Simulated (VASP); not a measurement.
# AlAs in VASP: notebook

AlAs is run at these levels: PBE+D3(BJ); tasks: single point.

Everything below comes from runs of VASP 6.6.1. Logs are shortened: lines on timing, memory, paths and dates and some standing lists are left out, and cuts for length are marked.

**1. The cell of the first run**

The cell holds a slab with vacuum, 4 atoms: a = 4.038 Å, b = 4.038 Å, c = 18.417 Å, α = 90.00°, β = 90.00°, γ = 120.00°.

**2. Single point, PBE+D3(BJ) (layers slid over each other)**

Contents of INCAR:

```
ALGO = Normal
DIPOL = 0.5 0.5 0.358
EDIFF = 1E-6
ENCUT = 400
GGA = PE
GGA_COMPAT = False
IDIPOL = 3
ISIF = 2
ISMEAR = 0
IVDW = 12
LASPH = True
LCHARG = False
LDIPOL = True
LREAL = False
LWAVE = False
NBANDS = 16
NELM = 120
NELMDL = -8
PREC = Accurate
SIGMA = 0.05
```

Contents of KPOINTS:

```
k-points
0
Gamma
  9 9 1
```

Contents of POSCAR:

```
AlAs
1.0
    4.0381638196      0.0000000000      0.0000000000
   -2.0190819098      3.4971524524      0.0000000000
    0.0000000000      0.0000000000     18.4172774201
Al As
2 2
Direct
    0.3333333333      0.6666666667      0.2692384220
    1.1111111111     -0.1111111111      0.4716917285
    0.6666666667      0.3333333333      0.2443357885
    0.7777777778      0.2222222222      0.4467890950
```

Potentials or basis: VASP PAW PBE potentials, release 64 (Al, As).

Launch:

```bash
cat potpaw_PBE.64/Al/POTCAR potpaw_PBE.64/As/POTCAR > POTCAR
mpirun -np 1 vasp_std > vasp.out
```

OUTCAR:

```text
EDIFF = 1E-6
   ENCUT = 400
   GGA = PE
   ISIF = 2
   ISMEAR = 0
   IVDW = 12
   LASPH = True
   LREAL = False
   NELM = 120
   NELMDL = -8
   PREC = Accurate
 IVDW          = 12

 ion  position               nearest neighbor table
   1  0.333  0.667  0.269-   3 2.38   3 2.38   3 2.38
   2  0.111  0.889  0.472-   4 2.38   4 2.38   4 2.38
   3  0.667  0.333  0.244-   1 2.38   1 2.38   1 2.38
   4  0.778  0.222  0.447-   2 2.38   2 2.38   2 2.38

  LATTYP: Found a hexagonal cell.
 ALAT       =     4.0381638196
 C/A-ratio  =     4.5608049210

  Lattice vectors:

 A1 = (   4.0381638196,   0.0000000000,   0.0000000000)
 A2 = (  -2.0190819098,   3.4971524524,   0.0000000000)
 A3 = (   0.0000000000,   0.0000000000,  18.4172774201)

Analysis of symmetry for initial positions (statically):
=====================================================================
 Subroutine PRICEL returns:
 Original cell was already a primitive cell.

 Routine SETGRP: Setting up the symmetry group for a
 hexagonal supercell.

 Subroutine GETGRP returns: Found  2 space group operations
 (whereof  2 operations were pure point group operations)
 out of a pool of 24 trial point group operations.

The static configuration has the point symmetry C_1h.

Analysis of symmetry for dynamics (positions and initial velocities):
=====================================================================
 Subroutine PRICEL returns:
 Original cell was already a primitive cell.

 Routine SETGRP: Setting up the symmetry group for a
 hexagonal supercell.

 Subroutine GETGRP returns: Found  2 space group operations
 (whereof  2 operations were pure point group operations)
 out of a pool of 24 trial point group operations.

The dynamic configuration has the point symmetry C_1h.

 Subroutine INISYM returns: Found  2 space group operations
 (whereof  2 operations are pure point group operations),
 and found     1 'primitive' translations

----------------------------------------------------------------------------------------

                                     Primitive cell

  volume of cell :     260.0902

  direct lattice vectors                    reciprocal lattice vectors
     4.038163820  0.000000000  0.000000000     0.247637304  0.142973464  0.000000000
    -2.019081910  3.497152452  0.000000000     0.000000000  0.285946928  0.000000000
     0.000000000  0.000000000 18.417277420     0.000000000  0.000000000  0.054296842

  length of vectors
[... 93 lines left out ...]
   POTIM  = 0.5000    time-step for ionic-motion
   TEBEG  =    0.0;   TEEND  =   0.0 temperature during run
   PSTRESS=    0.0 pullay stress
   NELECT =      16.0000    total number of electrons
   NUPDOWN=      -1.0000    fix difference up-down
   EMIN   =  10.00;   EMAX   =-10.00  energy-range for DOS
   EFERMI =   0.00;   METHOD = LEGACY
   ISMEAR =     0;   SIGMA  =   0.05  broadening in eV -4-tet -1-fermi 0-gaus
   EFERMI_NEDOS =   21; number of points for ismear=-14 and -15
   IALGO  =     38    algorithm
   IMIX   =      4    mixing-type and parameters
     AMIX     =   0.40;   BMIX     =  1.00
     AMIX_MAG =   1.60;   BMIX_MAG =  1.00
  volume/ion in A,a.u.               =      65.02       438.79
  Fermi-wavevector in a.u.,A,eV,Ry     =   0.646259  1.221253  5.682489  0.417651
  Thomas-Fermi vector in A             =   1.714184
   LORBIT       =      0    0 simple, 1 ext, 2 COOP (PROOUT), +10 PAW based schemes
   GGA     = PE    functional components
   LHFCALC =     F    Hartree Fock is set to
   AEXX    =    0.0000 exact exchange contribution
   IVDW    =    12    specifies the selected vdW correction
   LEPSILON=     F    determine dielectric tensor
   LRPA    =     F    only Hartree local field effects (RPA)
 non-spin polarized calculation
 Gauss-broadening in eV      SIGMA  =   0.05
  energy-cutoff  :      400.00
  volume of cell :      260.09
 maximum number of plane-waves:      4789
   NGX = 13   NGY = 13   NGZ = 61

 number of electron      15.9999999 magnetization

 dipolmoment           0.000000      0.000000     -0.104482 electrons x Angstroem

 Free energy of the ion-electron system (eV)
  ---------------------------------------------------
  ext. energy  EPLUGINS =         0.00000000
  ---------------------------------------------------
  free energy    TOTEN  =       -16.65705367 eV

  energy without entropy =      -16.65705367  energy(sigma->0) =      -16.65705367

 E-fermi :  -1.2191     XC(G=0):  -4.0098

 val. band max:       -1.4805570760   @ k =   0.3333   0.3333   0.0000
 cond. band min:      -0.7556027046   @ k =  -0.4444   0.4444   0.0000
 fundamental gap:      0.7249543714
 Fermi energy:        -1.2190841645

 k-point     1 :       0.0000    0.0000    0.0000
  band No.  band energies     occupation
      1     -13.4384      2.00000
      2     -12.6918      2.00000
      3      -5.1208      2.00000
      4      -3.3158      2.00000
      5      -3.0829      2.00000
      6      -3.0309      2.00000
[... 433 lines left out ...]
      3      -7.4087      2.00000
      4      -6.7714      2.00000
      5      -5.3771      2.00000
      6      -4.6808      2.00000
[... 8 lines left out ...]
     15       4.4132      0.00000
     16       4.9361      0.00000

 [... further k-points ...]

------------------------ aborting loop because EDIFF is reached ----------------------------------------

 vacuum level on the upper side and lower side of the slab       (xc-potential included)        -0.665         0.624

 Edisp (eV)   -0.77762

 E8    (eV) :    -0.3527

  FORCE on cell =-STRESS in cart. coord.  units (eV):
  Direction    XX          YY          ZZ          XY          YZ          ZX
  --------------------------------------------------------------------------------------
  -------------------------------------------------------------------------------------
  Total      -0.04194     0.00284     0.66043     0.03878    -0.29687     0.51419
  in kB      -0.25835     0.01748     4.06831     0.23888    -1.82873     3.16745
  external pressure =        1.28 kB  Pullay stress =        0.00 kB

 VOLUME and BASIS-vectors are now :
 -----------------------------------------------------------------------------
  energy-cutoff  :      400.00
  volume of cell :      260.09
      direct lattice vectors                 reciprocal lattice vectors
     4.038163820  0.000000000  0.000000000     0.247637304  0.142973464  0.000000000
    -2.019081910  3.497152452  0.000000000     0.000000000  0.285946928  0.000000000
     0.000000000  0.000000000 18.417277420     0.000000000  0.000000000  0.054296842

 POSITION                                       TOTAL-FORCE (eV/Angst)
 -----------------------------------------------------------------------------------
     -0.00000      2.33143      4.95864         0.062625     -0.036157      0.071098
     -1.34605      3.10858      8.68728        -0.083762      0.048360      0.161002
      2.01908      1.16572      4.50000        -0.203121      0.117272     -0.224385
      2.69211      0.77714      8.22864         0.224258     -0.129475     -0.007715
 -----------------------------------------------------------------------------------
    total drift:                               -0.000025      0.000014     -0.000126

  FREE ENERGIE OF THE ION-ELECTRON SYSTEM (eV)
  ---------------------------------------------------
  free  energy   TOTEN  =       -17.4346735192 eV

  energy  without entropy=      -17.4346735192  energy(sigma->0) =      -17.43467352

 vacuum level on the upper side and lower side of the slab         2.492         3.835
```

OSZICAR:

```text
N       E                     dE             d eps       ncg     rms          rms(c)
DAV:   1     0.628197067767E+02    0.62820E+02   -0.41641E+03   800   0.567E+02
DAV:   2    -0.101993618107E+02   -0.73019E+02   -0.66731E+02  1176   0.111E+02
DAV:   3    -0.173161973606E+02   -0.71168E+01   -0.70347E+01  1112   0.375E+01
[... 17 lines left out ...]
DAV:  21    -0.166570329292E+02   -0.19592E-04   -0.10696E-06   984   0.357E-03    0.126E-03
DAV:  22    -0.166570492104E+02   -0.16281E-04   -0.66481E-07   992   0.251E-03    0.510E-04
DAV:  23    -0.166570516816E+02   -0.24712E-05   -0.98499E-08   800   0.102E-03    0.294E-04
DAV:  24    -0.166570535122E+02   -0.18306E-05   -0.12361E-07   832   0.915E-04    0.149E-04
DAV:  25    -0.166570536750E+02   -0.16278E-06   -0.22414E-08   904   0.392E-04
   1 F= -.17434674E+02 E0= -.17434674E+02  d E =-.925097E-15
```

stdout:

```text
POSCAR found type information on POSCAR AlAs
 POSCAR found :  2 types and       4 ions
 scaLAPACK will be used
 LDA part: xc-table for (Slater+PW92), standard interpolation
 POSCAR, INCAR and KPOINTS ok, starting setup
 FFT: planning ... GRIDC
 FFT: planning ... GRID_SOFT
 FFT: planning ... GRID
 WAVECAR not read
 entering main loop
```

Run time: 1.8 min. Hardware: 1 thread of Intel Xeon 8481C, shared host; peak memory 0.32 GiB.

What came out:

- Free energy: -17.4347 eV
- Largest force: 0.325 eV/Å
- Band gap on the k mesh: 0.72 eV (least direct gap 0.88 eV)
- Dispersion energy per atom: -0.194 eV

Forces on the atoms (eV/Å):
```
Al   0.063 -0.036  0.071
Al  -0.084  0.048  0.161
As  -0.203  0.117 -0.224
As   0.224 -0.129 -0.008
```

Levels at points of the mesh, in eV from the valence-band top:
```tsv
k point	band 5	band 6	band 7	band 8	band 9	band 10	band 11	band 12
(0.00, 0.00, 0.00)	-1.60	-1.55	-0.88	-0.88	0.76	1.69	2.86	3.70
```

Caveat: the cell differs from its parent crystal (layers slid over each other); semilocal functionals underestimate gaps, and a narrow one can read as zero.

**3. Single point, PBE+D3(BJ) (layers slid over each other)**

Contents of INCAR:

```
  ALGO = Normal
  DIPOL = 0.5 0.5 0.358
  EDIFF = 1E-6
  ENCUT = 400
  GGA = PE
  GGA_COMPAT = False
  IDIPOL = 3
  ISIF = 2
  ISMEAR = 0
  IVDW = 12
  LASPH = True
  LCHARG = False
  LDIPOL = True
  LREAL = False
  LWAVE = False
  NBANDS = 16
  NELM = 120
  NELMDL = -8
  PREC = Accurate
  SIGMA = 0.05
```

KPOINTS is that of step 2.

Contents of POSCAR:

```
AlAs
1.0
    4.0381638196      0.0000000000      0.0000000000
   -2.0190819098      3.4971524524      0.0000000000
    0.0000000000      0.0000000000     18.4172774201
Al As
2 2
Direct
    0.3333333333      0.6666666667      0.2692384220
    0.8888888889      0.1111111111      0.4716917285
    0.6666666667      0.3333333333      0.2443357885
    0.5555555556      0.4444444444      0.4467890950
```

Potentials or basis: VASP PAW PBE potentials, release 64 (Al, As).

Launch:

```bash
cat potpaw_PBE.64/Al/POTCAR potpaw_PBE.64/As/POTCAR > POTCAR
mpirun -np 1 vasp_std > vasp.out
```

OUTCAR:

```text
EDIFF = 1E-6
   ENCUT = 400
   GGA = PE
   ISIF = 2
   ISMEAR = 0
   IVDW = 12
   LASPH = True
   LREAL = False
   NELM = 120
   NELMDL = -8
   PREC = Accurate
 IVDW          = 12

 ion  position               nearest neighbor table
   1  0.333  0.667  0.269-   3 2.38   3 2.38   3 2.38
   2  0.889  0.111  0.472-   4 2.38   4 2.38   4 2.38
   3  0.667  0.333  0.244-   1 2.38   1 2.38   1 2.38
   4  0.556  0.444  0.447-   2 2.38   2 2.38   2 2.38

  LATTYP: Found a hexagonal cell.
 ALAT       =     4.0381638196
 C/A-ratio  =     4.5608049210

  Lattice vectors:

 A1 = (   4.0381638196,   0.0000000000,   0.0000000000)
 A2 = (  -2.0190819098,   3.4971524524,   0.0000000000)
 A3 = (   0.0000000000,   0.0000000000,  18.4172774201)

Analysis of symmetry for initial positions (statically):
=====================================================================
 Subroutine PRICEL returns:
 Original cell was already a primitive cell.

 Routine SETGRP: Setting up the symmetry group for a
 hexagonal supercell.

 Subroutine GETGRP returns: Found  2 space group operations
 (whereof  2 operations were pure point group operations)
 out of a pool of 24 trial point group operations.

The static configuration has the point symmetry C_1h.

Analysis of symmetry for dynamics (positions and initial velocities):
=====================================================================
 Subroutine PRICEL returns:
 Original cell was already a primitive cell.

 Routine SETGRP: Setting up the symmetry group for a
 hexagonal supercell.

 Subroutine GETGRP returns: Found  2 space group operations
 (whereof  2 operations were pure point group operations)
 out of a pool of 24 trial point group operations.

The dynamic configuration has the point symmetry C_1h.

 Subroutine INISYM returns: Found  2 space group operations
 (whereof  2 operations are pure point group operations),
 and found     1 'primitive' translations
[... 123 lines left out ...]
   GGA     = PE    functional components
   LHFCALC =     F    Hartree Fock is set to
   AEXX    =    0.0000 exact exchange contribution
   IVDW    =    12    specifies the selected vdW correction
   LEPSILON=     F    determine dielectric tensor
   LRPA    =     F    only Hartree local field effects (RPA)
 non-spin polarized calculation
 Gauss-broadening in eV      SIGMA  =   0.05
  energy-cutoff  :      400.00
  volume of cell :      260.09
 maximum number of plane-waves:      4789
   NGX = 13   NGY = 13   NGZ = 61

 number of electron      15.9999999 magnetization

 dipolmoment           0.000000      0.000000     -0.113343 electrons x Angstroem

 Free energy of the ion-electron system (eV)
  ---------------------------------------------------
  ext. energy  EPLUGINS =         0.00000000
  ---------------------------------------------------
  free energy    TOTEN  =       -16.67518208 eV

  energy without entropy =      -16.67518208  energy(sigma->0) =      -16.67518208

 E-fermi :  -1.2420     XC(G=0):  -4.0086

 val. band max:       -1.5047944400   @ k =   0.3333   0.2222   0.0000
 cond. band min:      -0.7835607363   @ k =   0.4444   0.0000   0.0000
 fundamental gap:      0.7212337037
 Fermi energy:        -1.2419859315

 k-point     1 :       0.0000    0.0000    0.0000
  band No.  band energies     occupation
      1     -13.4838      2.00000
      2     -12.6420      2.00000
      3      -5.1545      2.00000
      4      -3.2894      2.00000
      5      -3.1149      2.00000
      6      -3.0931      2.00000
[... 433 lines left out ...]
      3      -7.4988      2.00000
      4      -6.7000      2.00000
      5      -5.4310      2.00000
      6      -4.6154      2.00000
[... 8 lines left out ...]
     15       4.2592      0.00000
     16       5.0229      0.00000

 [... further k-points ...]

------------------------ aborting loop because EDIFF is reached ----------------------------------------

 vacuum level on the upper side and lower side of the slab       (xc-potential included)        -0.719         0.679

 Edisp (eV)   -0.77718

 E8    (eV) :    -0.3524

  FORCE on cell =-STRESS in cart. coord.  units (eV):
  Direction    XX          YY          ZZ          XY          YZ          ZX
  --------------------------------------------------------------------------------------
  -------------------------------------------------------------------------------------
  Total       0.17515    -0.08899     0.54389    -0.22876     0.40821    -0.70705
  in kB       1.07896    -0.54822     3.35042    -1.40918     2.51464    -4.35548
  external pressure =        1.29 kB  Pullay stress =        0.00 kB

 VOLUME and BASIS-vectors are now :
 -----------------------------------------------------------------------------
  energy-cutoff  :      400.00
  volume of cell :      260.09
      direct lattice vectors                 reciprocal lattice vectors
     4.038163820  0.000000000  0.000000000     0.247637304  0.142973464  0.000000000
    -2.019081910  3.497152452  0.000000000     0.000000000  0.285946928  0.000000000
     0.000000000  0.000000000 18.417277420     0.000000000  0.000000000  0.054296842

 POSITION                                       TOTAL-FORCE (eV/Angst)
 -----------------------------------------------------------------------------------
     -0.00000      2.33143      4.95864         0.012247     -0.007071      0.103544
      3.36514      0.38857      8.68728         0.040836     -0.023577      0.134705
      2.01908      1.16572      4.50000         0.183902     -0.106176     -0.224611
      1.34605      1.55429      8.22864        -0.236984      0.136823     -0.013638
 -----------------------------------------------------------------------------------
    total drift:                               -0.000041      0.000024     -0.000210

  FREE ENERGIE OF THE ION-ELECTRON SYSTEM (eV)
  ---------------------------------------------------
  free  energy   TOTEN  =       -17.4523649602 eV

  energy  without entropy=      -17.4523649602  energy(sigma->0) =      -17.45236496

 vacuum level on the upper side and lower side of the slab         2.439         3.895
```

OSZICAR:

```text
N       E                     dE             d eps       ncg     rms          rms(c)
DAV:   1     0.630833354993E+02    0.63083E+02   -0.41604E+03   800   0.567E+02
DAV:   2    -0.100764601233E+02   -0.73160E+02   -0.66110E+02  1112   0.112E+02
DAV:   3    -0.173390967000E+02   -0.72626E+01   -0.71789E+01  1112   0.379E+01
DAV:   4    -0.175746488067E+02   -0.23555E+00   -0.23540E+00  1072   0.837E+00
[... 16 lines left out ...]
DAV:  21    -0.166751574116E+02   -0.18415E-04   -0.98986E-07   920   0.350E-03    0.140E-03
DAV:  22    -0.166751776028E+02   -0.20191E-04   -0.10355E-06  1032   0.312E-03    0.626E-04
DAV:  23    -0.166751797158E+02   -0.21130E-05   -0.69088E-08   776   0.983E-04    0.412E-04
DAV:  24    -0.166751818991E+02   -0.21832E-05   -0.13880E-07   792   0.104E-03    0.161E-04
DAV:  25    -0.166751820775E+02   -0.17844E-06   -0.26962E-08   888   0.438E-04
   1 F= -.17452365E+02 E0= -.17452365E+02  d E =-.141677E-14
```

It took 1.8 min on 1 thread of Intel Xeon 8481C, shared host; peak memory 0.32 GiB.

What came out:

```
Free energy                : -17.4524 eV
Largest force              : 0.309 eV/Å
Band gap on the k mesh     : 0.72 eV (least direct gap 0.83 eV)
Dispersion energy per atom : -0.194 eV
```

Forces in eV/Å, atoms in the order of the input:
```
Al   0.012 -0.007  0.104
Al   0.041 -0.024  0.135
As   0.184 -0.106 -0.225
As  -0.237  0.137 -0.014
```

Caveat: the cell differs from its parent crystal (layers slid over each other); semilocal functionals underestimate gaps, and a narrow one can read as zero.

(Continued in part 2 of 2.)
